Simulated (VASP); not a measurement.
**Te2Pd: single point with PBEsol**

Te2Pd, a slab with vacuum:

```
Pd Te
1.0
     3.98759    0.00000    0.00000
    -1.99379    3.45335    0.00000
     0.00000    0.00000   30.61846
Pd Te
1 2
Direct
  0.00000 0.00000 0.29394
  0.33333 0.66667 0.33937
  0.66667 0.33333 0.24852
```

```json
{
 "Program": "VASP 6.6.1",
 "Task": "single point",
 "Functional": "PBEsol",
 "Potentials or basis": "VASP PAW PBE potentials, release 64 (Pd, Te)",
 "Cutoff": "400 eV",
 "k mesh": "6 × 6 × 1",
 "Occupations": "gaussian, width 0.01 eV",
 "Spin": "no spin polarisation"
}
```

```json
{
  "Largest force": "0.357 eV/Å",
  "Band gap on the k mesh": "0.42 eV (least direct gap 0.82 eV)"
}
```

Forces on the atoms (eV/Å):
```
Pd   0.000  0.000  0.000
Te   0.000  0.000 -0.357
Te   0.000  0.000  0.357
```

Levels at points of the mesh, in eV from the valence-band top:
```
           k point  band 8  band 9  band 10  band 11  band 12  band 13  band 14  band 15
(0.00, 0.00, 0.00)   -2.08   -0.79     0.00     0.00     1.68     1.68     3.91     4.01
(0.50, 0.00, 0.00)   -3.23   -2.74    -2.08    -1.76     1.01     1.45     3.52     4.90
```

It took 3.6 min on 1 thread of Intel(R) Xeon(R) Processor (Emerald Rapids), on a shared host, peak memory 0.39 GiB.

Caveat: the PAW data sets were made with another functional, which shifts forces and pressure a little; spin-orbit coupling is left out, which moves the levels of the heavy elements.
